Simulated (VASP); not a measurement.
Runs of VASP 6.6.1 on Be. The structure is that of space group P6_3/mmc (No. 194), or close to it. The cells are those of the table. 

```tsv
task	cell	k mesh	cutoff (eV)	gap on the mesh (eV)	pressure (GPa)
single point	a = 2.066, b = 2.066, c = 3.288 Å, angles 90.0, 90.0, 120.0°, 2 atoms	24 × 24 × 12	520	none	48.6
relaxation of cell and atoms	relaxed to 94.7 GPa from a = 1.969, b = 1.969, c = 3.139 Å, angles 90.0, 90.0, 120.0°, 2 atoms	24 × 24 × 14	600	none	94.7
single point	a = 1.967, b = 1.967, c = 3.145 Å, angles 90.0, 90.0, 120.0°, 2 atoms	24 × 24 × 14	520	none	95.7
single point	a = 2.152, b = 2.152, c = 3.409 Å, angles 90.0, 90.0, 120.0°, 2 atoms	24 × 24 × 12	520	none	(a)
```

Alike in all rows: level PBEsol; potentials or basis VASP PAW PBE potentials, release 64 (Be); no spin polarisation.

**Question.** Fill in the values left out.

**Answer.** (a) 21.7.

Caveats: the PAW data sets were made with another functional, which shifts forces and pressure a little; the cell stands under pressure (at least some runs); the cell is relaxed towards a set pressure, so the run minimises the enthalpy, not the energy (at least some runs).

A gap of «none» marks levels without a gap at the run's occupations.

Wall time of the runs with 2 atoms in the input: PBEsol single point (3 runs), 9.2 to 43 s each; PBEsol cell relaxation, 27 s. They ran on one MPI rank of Intel Xeon 8481C or virtual AMD Turin. Launch command: `mpirun -np 1 vasp_std > vasp.out`. Each time covers all that its run computed. The hosts were shared with other jobs.
